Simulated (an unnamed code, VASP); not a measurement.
# Pt in VASP and in the unnamed code

```
Pt
1.0
     0.00000    2.15773    1.71151
     2.15773    0.00000    1.71151
     2.15773    2.15773    0.00000
Pt
1
Cartesian
  0.0000 0.0000 0.0000
```

Alike in both runs: task single point; functional LDA; k mesh 22 × 22 × 22; occupations gaussian, width 0.15 eV; no spin polarisation.

|  | VASP | unnamed code |
| --- | --- | --- |
| version | VASP 6.6.1 | unnamed code |
| potentials or method | VASP PAW LDA potentials, release 64 (Pt), cutoff 520 eV | scalar-relativistic, plane waves, PAW |
| valence electrons in the cell | 10 | 18 |

VASP gave:

| Quantity | Value |
| --- | --- |
| gap on the k mesh at the Fermi level (eV) | none |
| pressure (GPa) | -16.4 |
| traceless stress, the component that is largest in VASP (GPa) | 4.07 |

Question: What did the unnamed code give for the same quantities?

Answer: gap on the k mesh at the Fermi level (eV): none; pressure (GPa): -17.0; traceless stress, the component that is largest in VASP (GPa): 4.07.

LDA's correlation is that of Perdew and Zunger in VASP and of Perdew and Wang (1992) in the unnamed code. A gap of «none» marks a metal or a gap that the smearing closes. VASP's potentials hold 10 valence electrons a cell and the unnamed code's 18, so a difference there can come from the potentials and not from the codes.

Neither program's run includes spin-orbit coupling.

Run times:

- unnamed code: 5.2 s of wall time on 1 thread of an Intel Xeon 6975P-C (Granite Rapids), started by `dft run input.yaml --threads 1 --pin off --max-ram 2048MiB --backend cpu --events-out ev --progress --plain --runs-dir out`.

Each run was timed once on a host shared with other jobs, which can slow it. A time includes anything else that the run computed. The unnamed code was a development build.
